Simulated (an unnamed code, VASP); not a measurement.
**Two plane-wave programs on MgS**

The input INCAR:

```
  ALGO = Normal
  EDIFF = 1E-7
  EDIFFG = -0.002
  ENCUT = 520
  GGA = CA
  GGA_COMPAT = False
  IBRION = 2
  ISIF = 2
  ISMEAR = 0
  LASPH = True
  LCHARG = False
  LREAL = False
  LWAVE = False
  NELM = 120
  NELMIN = 4
  NSW = 60
  PREC = Accurate
  SIGMA = 0.02
```

Contents of KPOINTS:

```
k-points
0
Gamma
  6 6 6
```

File POSCAR:

```
MgS
1.0
    0.0000000000      2.8248987398      2.7801478687
    2.8248987398      0.0000000000      2.7801478687
    2.8248987398      2.8248987398      0.0000000000
Mg S
1 1
Direct
    0.0000000000      0.0000000000      0.0000000000
    0.2500000000      0.2500000000      0.2500000000
```

Input for the unnamed code:

```yaml
crystal:
  lattice:
    - [0.0, 2.8248987351, 2.780147864]
    - [2.8248987351, 0.0, 2.780147864]
    - [2.8248987351, 2.8248987351, 0.0]
  atoms:
    - { symbol: Mg, position: [0.0, 0.0, 0.0] }
    - { symbol: S, position: [0.25, 0.25, 0.25] }
basis:
  ecutwfc: 420
kpoints:
  mp_grid: { grid: [6, 6, 6] }
hamiltonian:
  xc: lda
  pseudopotentials: { kind: paw, paw: { folder: soft_1 } }
scf:
  occupations: { method: gaussian, width: 0.02 }
output:
  forces: true
  stress: true
  eigenvalues: true
relax:
  adjacent_minimum: "off"
  f_tol: 0.002
  max_steps: 40
```

Change from the starting cell: strained cell.

Alike in both runs: task relaxation of the atoms; functional LDA; k mesh 6 × 6 × 6; occupations gaussian, width 0.02 eV; no spin polarisation.

```csv
,VASP,unnamed code
version,VASP 6.6.1,unnamed code
potentials or method,"VASP PAW LDA potentials, release 64 (Mg, S), cutoff 520 eV","scalar-relativistic, plane waves, PAW"
valence electrons in the cell,8,16
```

VASP gave:

- gap on the k mesh at the Fermi level, each at its own relaxed structure (eV): 3.28

Q: Estimate the unnamed code's values.

A: gap on the k mesh at the Fermi level, each at its own relaxed structure (eV): 3.27.

LDA's correlation is that of Perdew and Zunger in VASP and of Perdew and Wang (1992) in the unnamed code. VASP's potentials hold 8 valence electrons a cell and the unnamed code's 16, so a difference there can come from the potentials and not from the codes. The unnamed code's warnings: stress scf threshold loose.

Noted on VASP's run: the relaxation stopped at its first step, so nothing moved.

How long it took:

- unnamed code: 0.81 s of wall time on 4 threads of an Arm Neoverse V1, started by `dft run input.yaml --threads 4 --pin off --max-ram 10240MiB --backend cpu --events-out ev --progress --plain --runs-dir out`.

Each time is that of a single run on a shared host, so it is rough. The unnamed code's time covers its whole relaxation. The unnamed code was a development build. These times show the scale of the cost.
